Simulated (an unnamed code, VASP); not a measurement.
**Ga3SbN2 in VASP and in the unnamed code**

```
Ga Sb N
1.0
     5.75681    0.00000    0.00000
    -2.87841    4.98555    0.00000
     0.00000    0.00000    5.80313
Ga Sb N
3 1 2
Direct
  0.50000 0.00000 0.50000
  0.00000 0.50000 0.50000
  0.50000 0.50000 0.50000
  0.00000 0.00000 0.00000
  0.00000 0.00000 0.39923
  0.00000 0.00000 0.60077
```

Alike in both runs: task relaxation of cell and atoms; functional PBE; k mesh 6 × 6 × 4; occupations gaussian, width 0.1 eV; no spin polarisation.

|  | VASP | unnamed code |
| --- | --- | --- |
| version | VASP 6.6.1 | unnamed code |
| potentials or method | VASP PAW PBE potentials, release 64 (Ga_d, Sb_d_GW, N) | scalar-relativistic, plane waves, PAW |
| plane-wave cutoff (eV) | 700 | 420 |
| valence electrons in the cell | 64 | 64 |

VASP gave:

- gap on the k mesh at the Fermi level, each at its own relaxed structure (eV): none
- relaxed volume (Å³/atom): 27.40
- relaxed length of the cell vector where the two differ most in proportion (Å): 5.784

What did the unnamed code give for the same quantities?

gap on the k mesh at the Fermi level, each at its own relaxed structure (eV): none; relaxed volume (Å³/atom): 27.72; relaxed length of the cell vector where the two differ most in proportion (Å): 5.815.

A gap of «none» marks a metal or a gap that the smearing closes.

Spin-orbit coupling is off throughout. Noted on VASP's run: the standard files for N, O and F lose accuracy on very short bonds.

Cost of the runs:

- unnamed code: 91 s of wall time on 1 thread of an AMD EPYC (Zen 3), started by `dft run input.yaml --threads 1 --pin off --max-ram 2560MiB --backend cpu --events-out ev --progress --plain --runs-dir out`.

Each run was timed once on a host shared with other jobs, which can slow it. The unnamed code's time covers its whole relaxation, of 5 steps. The unnamed code was a development build. These times show the scale of the cost.
